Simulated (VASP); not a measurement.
# MgO in VASP: a series of runs

Runs on MgO. Level: PBEsol. Tasks: single point, molecular dynamics.

Everything below comes from runs of VASP 6.6.1. Logs are shortened: lines on timing, memory, paths and dates and some standing lists are left out, and cuts for length are marked.

### 1 The cell of the first run

The typed cell holds 8 atoms: a = 6.973 Å, b = 3.486 Å, c = 4.178 Å, α = 90.00°, β = 90.00°, γ = 120.00°.

### 2 Single point, PBEsol

INCAR

```
SYSTEM = MgO
ALGO = Normal
EDIFF = 1E-6
ENCUT = 520
GGA = PS
GGA_COMPAT = .False.
ISIF = 2
ISMEAR = 0
LASPH = .True.
LCHARG = .False.
LREAL = .False.
LWAVE = .False.
NBANDS = 26
NELM = 120
PREC = Accurate
SIGMA = 0.01
```

KPOINTS

```
k-points
0
Gamma
  3 3 2
  0 0 0
```

POSCAR

```
MgO
1.0
    6.9727557200      0.0000000000      0.0000000000
   -1.7431889300      3.0192918000      0.0000000000
    0.0000000000      0.0000000000      4.1780412200
Mg O
4 4
Direct
    0.3335000503      0.3381213436      0.7523271874
    0.1659614437      0.6588233704      0.2473903309
    0.8353514990      0.3395988424      0.7537307159
    0.6679006009      0.6619946439      0.2530398683
    0.3348131452      0.3349351659      0.2581429773
    0.1684103436      0.6597507402      0.7509806234
    0.8319167201      0.3398455890      0.2488673388
    0.6607374080      0.6676886944      0.7321524224
```

Potentials or basis: VASP PAW PBE potentials, release 64 (Mg, O).

Started as:

```
> cat potpaw_PBE.64/Mg/POTCAR potpaw_PBE.64/O/POTCAR > POTCAR
> mpirun -np 1 vasp_std > vasp.out
```

OUTCAR:

```text
SYSTEM = MgO
   EDIFF = 1E-6
   ENCUT = 520
   GGA = PS
   ISIF = 2
   ISMEAR = 0
   LASPH = .True.
   LREAL = .False.
   NELM = 120
   PREC = Accurate

 ion  position               nearest neighbor table
   1  0.334  0.338  0.752-   6 1.97   8 1.98   6 2.05   5 2.06   5 2.11   2 2.86   2 2.89   4 2.90
                             4 2.91   2 2.91   2 2.94   3 3.48   3 3.48   3 3.50   3 3.50
   2  0.166  0.659  0.247-   5 2.00   7 2.02   5 2.04   6 2.07   6 2.10   1 2.86   3 2.87   1 2.89
                             3 2.91   1 2.91   1 2.94   4 3.47   4 3.48   4 3.49   4 3.50
   3  0.835  0.340  0.754-   6 2.01   8 2.03   8 2.05   7 2.07   7 2.11   2 2.87   4 2.88   4 2.88
                             2 2.91   4 2.92   4 2.93   1 3.48   1 3.48   1 3.50   1 3.50
   4  0.668  0.662  0.253-   7 1.96   8 2.00   5 2.01   7 2.05   8 2.18   3 2.88   3 2.88   1 2.90
                             1 2.91   3 2.92   3 2.93   2 3.47   2 3.48   2 3.49   2 3.50
   5  0.335  0.335  0.258-   2 2.00   4 2.01   2 2.04   1 2.06   1 2.11
   6  0.168  0.660  0.751-   1 1.97   3 2.01   1 2.05   2 2.07   2 2.10
   7  0.832  0.340  0.249-   4 1.96   2 2.02   4 2.05   3 2.07   3 2.11
   8  0.661  0.668  0.732-   1 1.98   4 2.00   3 2.03   3 2.05   4 2.18

  Warning from LATTYP: Monoclinic adjustment (A1->A3, A2->A1, A3->A2)!
  LATTYP: Found a simple orthorhombic cell.
 ALAT       =     3.4863778652
 B/A-ratio  =     1.1983902438
 C/A-ratio  =     1.7320508058

  Lattice vectors:

 A1 = (  -1.7431889300,   3.0192918000,   0.0000000000)
 A2 = (   0.0000000000,   0.0000000000,   4.1780412200)
 A3 = (   5.2295667900,   3.0192918000,   0.0000000000)

Analysis of symmetry for initial positions (statically):
=====================================================================
 Subroutine PRICEL returns:
 Original cell was already a primitive cell.

 Routine SETGRP: Setting up the symmetry group for a
 simple orthorhombic supercell.

 Subroutine GETGRP returns: Found  1 space group operations
 (whereof  1 operations were pure point group operations)
 out of a pool of  8 trial point group operations.

The static configuration has the point symmetry C_1 .

Analysis of symmetry for dynamics (positions and initial velocities):
=====================================================================
 Subroutine PRICEL returns:
 Original cell was already a primitive cell.

 Routine SETGRP: Setting up the symmetry group for a
 simple orthorhombic supercell.

 Subroutine GETGRP returns: Found  1 space group operations
 (whereof  1 operations were pure point group operations)
 out of a pool of  8 trial point group operations.

The dynamic configuration has the point symmetry C_1 .

 Subroutine INISYM returns: Found  1 space group operations
 (whereof  1 operations are pure point group operations),
 and found     1 'primitive' translations

----------------------------------------------------------------------------------------

                                     Primitive cell

  volume of cell :      87.9594

  direct lattice vectors                    reciprocal lattice vectors
     6.972755720  0.000000000  0.000000000     0.143415321  0.082800874  0.000000000
    -1.743188930  3.019291800  0.000000000     0.000000000  0.331203496  0.000000000
     0.000000000  0.000000000  4.178041220     0.000000000  0.000000000  0.239346609

  length of vectors
     6.972755720  3.486377865  4.178041220     0.165601748  0.331203496  0.239346609

  position of ions in fractional coordinates (direct lattice)
     0.333500050  0.338121344  0.752327187
     0.165961444  0.658823370  0.247390331
     0.835351499  0.339598842  0.753730716
     0.667900601  0.661994644  0.253039868
     0.334813145  0.334935166  0.258142977
     0.168410344  0.659750740  0.750980623
     0.831916720  0.339845589  0.248867339
     0.660737408  0.667688694  0.732152422

  ion indices of the primitive-cell ions
   primitive index   ion index
                 1           1
                 2           2
                 3           3
                 4           4
                 5           5
                 6           6
                 7           7
                 8           8

----------------------------------------------------------------------------------------

 KPOINTS: k-points

Automatic generation of k-mesh.
 Grid dimensions read from file:
 generate k-points for:    3    3    2

 Generating k-lattice:

  Cartesian coordinates                     Fractional coordinates (reciprocal lattice)
     0.047805107  0.027600291  0.000000000     0.333333333  0.000000000  0.000000000
     0.000000000  0.110401165  0.000000000     0.000000000  0.333333333  0.000000000
     0.000000000  0.000000000  0.119673305     0.000000000  0.000000000  0.500000000

  Length of vectors
     0.055200583  0.110401165  0.119673305

  Shift w.r.t. Gamma in fractional coordinates (k-lattice)
     0.000000000  0.000000000  0.000000000

 Subroutine IBZKPT returns following result:
 ===========================================

 Found     10 irreducible k-points:

 Following reciprocal coordinates:
            Coordinates               Weight
  0.000000  0.000000  0.000000      1.000000
  0.333333  0.000000  0.000000      2.000000
  0.000000  0.333333  0.000000      2.000000
  0.333333  0.333333  0.000000      2.000000
 -0.333333  0.333333  0.000000      2.000000
  0.000000  0.000000  0.500000      1.000000
  0.333333  0.000000  0.500000      2.000000
  0.000000  0.333333  0.500000      2.000000
  0.333333  0.333333  0.500000      2.000000
 -0.333333  0.333333  0.500000      2.000000
   k-points           NKPTS =     10   k-points in BZ     NKDIM =     10   number of bands    NBANDS=     26
   number of dos      NEDOS =    301   number of ions     NIONS =      8
   total plane-waves  NPLWV =  48384
   dimension x,y,z NGX =    54 NGY =   28 NGZ =   32
   dimension x,y,z NGXF=   108 NGYF=   56 NGZF=   64
   ions per type =               4   4
   NGX,Y,Z   is equivalent  to a cutoff of  12.87, 13.35, 12.73 a.u.
   NGXF,Y,Z  is equivalent  to a cutoff of  25.75, 26.70, 25.47 a.u.
 SYSTEM =  MgO
   PREC   = accura    normal or accurate (medium, high low for compatibility)
   ISTART =      0    job   : 0-new  1-cont  2-samecut
   ICHARG =      2    charge: 1-file 2-atom 10-const
   ISPIN  =      1    spin polarized calculation?
   LNONCOLLINEAR =      F non collinear calculations
   LSORBIT =      F    spin-orbit coupling
   LASPH  =      T    aspherical Exc in radial PAW
   ENCUT  =  520.0 eV  38.22 Ry    6.18 a.u.  12.96  6.48  7.77*2*pi/ulx,y,z
   NELM   =    120;   NELMIN=  2; NELMDL= -5     # of ELM steps
   EDIFF  = 0.1E-05   stopping-criterion for ELM
   LREAL  =      F    real-space projection
   EDIFFG = 0.1E-04   stopping-criterion for IOM
   NSW    =      0    number of steps for IOM
   IBRION =     -1    ionic relax: 0-MD 1-quasi-New 2-CG
   NFREE  =      0    steps in history (QN), initial steepest desc. (CG)
   ISIF   =      2    stress and relaxation
   ISYM   =      2    0-nonsym 1-usesym 2-fastsym
   POTIM  = 0.5000    time-step for ionic-motion
   TEBEG  =    0.0;   TEEND  =   0.0 temperature during run
   PSTRESS=    0.0 pullay stress
   NELECT =      32.0000    total number of electrons
   NUPDOWN=      -1.0000    fix difference up-down
   EMIN   =  10.00;   EMAX   =-10.00  energy-range for DOS
   EFERMI =   0.00;   METHOD = LEGACY
   ISMEAR =     0;   SIGMA  =   0.01  broadening in eV -4-tet -1-fermi 0-gaus
   EFERMI_NEDOS =   21; number of points for ismear=-14 and -15
   IALGO  =     38    algorithm
   IMIX   =      4    mixing-type and parameters
     AMIX     =   0.40;   BMIX     =  1.00
     AMIX_MAG =   1.60;   BMIX_MAG =  1.00
  volume/ion in A,a.u.               =      10.99        74.20
  Fermi-wavevector in a.u.,A,eV,Ry     =   1.168685  2.208494 18.583167  1.365824
  Thomas-Fermi vector in A             =   2.305168
   LORBIT       =      0    0 simple, 1 ext, 2 COOP (PROOUT), +10 PAW based schemes
   GGA     = PS    functional components
   LHFCALC =     F    Hartree Fock is set to
   AEXX    =    0.0000 exact exchange contribution
   IVDW    =     0    specifies the selected vdW correction
   LEPSILON=     F    determine dielectric tensor
   LRPA    =     F    only Hartree local field effects (RPA)
 non-spin polarized calculation
 Gauss-broadening in eV      SIGMA  =   0.01
  energy-cutoff  :      520.00
  volume of cell :       87.96
 maximum number of plane-waves:      2384
 NGX is ok and might be reduce to    54

 number of electron      32.0000004 magnetization

 Free energy of the ion-electron system (eV)
  ---------------------------------------------------
  ext. energy  EPLUGINS =         0.00000000
  ---------------------------------------------------
  free energy    TOTEN  =       -49.41099514 eV

  energy without entropy =      -49.41099514  energy(sigma->0) =      -49.41099514

 E-fermi :   1.9713     XC(G=0): -10.3115

 val. band max:        1.8878354704   @ k =   0.0000   0.0000   0.0000
 cond. band min:       5.1844626195   @ k =   0.0000   0.0000   0.0000
 fundamental gap:      3.2966271491
 Fermi energy:         1.9713125055

 k-point     1 :       0.0000    0.0000    0.0000
  band No.  band energies     occupation
      1     -14.9891      2.00000
      2     -14.2667      2.00000
      3     -13.8255      2.00000
      4     -13.5391      2.00000
      5      -1.8041      2.00000
      6      -1.7210      2.00000
[... 18 lines left out ...]
     25      14.3092      0.00000
     26      14.7116      0.00000

 k-point     2 :       0.3333    0.0000    0.0000
  band No.  band energies     occupation
      1     -14.8531      2.00000
      2     -14.5163      2.00000
      3     -13.6980      2.00000
      4     -13.5584      2.00000
      5      -1.5890      2.00000
      6      -1.2915      2.00000
[... 18 lines left out ...]
     25      14.7894      0.00000
     26      15.0908      0.00000

 k-point     3 :       0.0000    0.3333    0.0000
  band No.  band energies     occupation
      1     -14.5328      2.00000
      2     -14.2711      2.00000
      3     -13.8295      2.00000
      4     -13.6511      2.00000
      5      -1.6485      2.00000
      6      -1.3125      2.00000
[... 18 lines left out ...]
     25      14.7502      0.00000
     26      15.0068      0.00000

 k-point     4 :       0.3333    0.3333    0.0000
  band No.  band energies     occupation
      1     -14.5213      2.00000
      2     -14.2917      2.00000
      3     -13.8136      2.00000
      4     -13.6580      2.00000
      5      -1.6717      2.00000
      6      -1.2913      2.00000
[... 18 lines left out ...]
     25      14.7503      0.00000
     26      15.0176      0.00000

 k-point     5 :      -0.3333    0.3333    0.0000
  band No.  band energies     occupation
      1     -14.6205      2.00000
      2     -14.0307      2.00000
      3     -14.0062      2.00000
      4     -13.6257      2.00000
      5      -1.8156      2.00000
      6      -1.1910      2.00000
[... 18 lines left out ...]
     25      14.6802      0.00000
     26      15.2817      0.00000

 k-point     6 :       0.0000    0.0000    0.5000
  band No.  band energies     occupation
      1     -14.3309      2.00000
      2     -14.2520      2.00000
      3     -13.9636      2.00000
      4     -13.9541      2.00000
      5      -2.0787      2.00000
      6      -2.0336      2.00000
[... 18 lines left out ...]
     25      14.6638      0.00000
     26      14.7080      0.00000

 k-point     7 :       0.3333    0.0000    0.5000
  band No.  band energies     occupation
      1     -14.2655      2.00000
      2     -14.1994      2.00000
      3     -14.0518      2.00000
      4     -13.9931      2.00000
      5      -1.8020      2.00000
      6      -1.7381      2.00000
[... 18 lines left out ...]
     25      14.8704      0.00000
     26      15.0420      0.00000

 k-point     8 :       0.0000    0.3333    0.5000
  band No.  band energies     occupation
      1     -14.1167      2.00000
      2     -14.0731      2.00000
      3     -13.9753      2.00000
      4     -13.9011      2.00000
      5      -1.9128      2.00000
      6      -1.8799      2.00000
[... 18 lines left out ...]
     25      14.8636      0.00000
     26      15.3199      0.00000

 k-point     9 :       0.3333    0.3333    0.5000
  band No.  band energies     occupation
      1     -14.1154      2.00000
      2     -14.0713      2.00000
      3     -13.9771      2.00000
      4     -13.9025      2.00000
      5      -1.8765      2.00000
      6      -1.8373      2.00000
[... 18 lines left out ...]
     25      14.7677      0.00000
     26      15.2200      0.00000

 k-point    10 :      -0.3333    0.3333    0.5000
  band No.  band energies     occupation
      1     -14.1426      2.00000
      2     -14.0976      2.00000
      3     -13.9377      2.00000
      4     -13.8888      2.00000
      5      -1.7698      2.00000
      6      -1.7566      2.00000
[... 18 lines left out ...]
     25      14.7844      0.00000
     26      14.9517      0.00000

------------------------ aborting loop because EDIFF is reached ----------------------------------------

  FORCE on cell =-STRESS in cart. coord.  units (eV):
  Direction    XX          YY          ZZ          XY          YZ          ZX
  --------------------------------------------------------------------------------------
  -------------------------------------------------------------------------------------
  Total        1.4061327     -0.4450497      0.8421243     -0.2822099      0.0262573     -0.0479961
  in kB       25.6126570     -8.1065641     15.3392646     -5.1404441      0.4782766     -0.8742479
  external PRESSURE =      10.9484525 kB  Pullay stress =       0.0000000 kB

 VOLUME and BASIS-vectors are now :
 -----------------------------------------------------------------------------
  energy-cutoff  :      520.00
  volume of cell :       87.96
      direct lattice vectors                 reciprocal lattice vectors
     6.972755720  0.000000000  0.000000000     0.143415321  0.082800874  0.000000000
    -1.743188930  3.019291800  0.000000000     0.000000000  0.331203496  0.000000000
     0.000000000  0.000000000  4.178041220     0.000000000  0.000000000  0.239346609

 POSITION                                       TOTAL-FORCE (eV/Angst)
 -----------------------------------------------------------------------------------
      1.73601      1.02089      3.14325         0.187161     -0.349315     -0.049304
      0.00875      1.98918      1.03361         0.025859      0.298082      0.226539
      5.23272      1.02535      3.14912        -0.239438     -0.152148     -0.262349
      3.50313      1.99875      1.05721        -0.461713      0.275239     -0.300016
      1.75071      1.01127      1.07853        -0.075193     -0.308529     -0.511808
      0.02421      1.99198      3.13763        -0.416952      0.230427      0.058259
      5.20834      1.02609      1.03978         0.391335     -0.206270     -0.161923
      3.44325      2.01595      3.05896         0.588942      0.212514      1.000601
 -----------------------------------------------------------------------------------
    total drift:                                0.000548      0.000011      0.000096

  FREE ENERGIE OF THE ION-ELECTRON SYSTEM (eV)
  ---------------------------------------------------
  free  energy   TOTEN  =       -49.4109951375 eV

  energy  without entropy=      -49.4109951375  energy(sigma->0) =      -49.41099514
```

It took 32 s on 1 thread of Intel Xeon 8259CL, shared host; peak memory 0.17 GiB.

Results:

| Item | Value |
| --- | --- |
| Free energy | -49.4110 eV |
| Pressure | 1.1 GPa |
| Largest force | 1.180 eV/Å |
| Band gap on the k mesh | 3.30 eV |

Forces on the atoms (eV/Å):
```
Mg   0.187 -0.349 -0.049
Mg   0.026  0.298  0.227
Mg  -0.239 -0.152 -0.262
Mg  -0.462  0.275 -0.300
O   -0.075 -0.309 -0.512
O   -0.417  0.230  0.058
O    0.391 -0.206 -0.162
O    0.589  0.213  1.001
```

Levels at points of the mesh, in eV from the valence-band top:
```csv
k point,band 13,band 14,band 15,band 16,band 17,band 18,band 19,band 20
"(0.00, 0.00, 0.00)",-0.82,-0.80,-0.51,0.00,3.30,6.81,8.96,9.38
"(0.00, 0.00, 0.50)",-1.27,-1.24,-0.83,-0.77,6.26,6.37,7.05,7.29
```

Caveat: the k points lie up to 0.75 Å⁻¹ apart; the PAW data sets were made with another functional, which shifts forces and pressure a little.

[end of part 1 of 2]
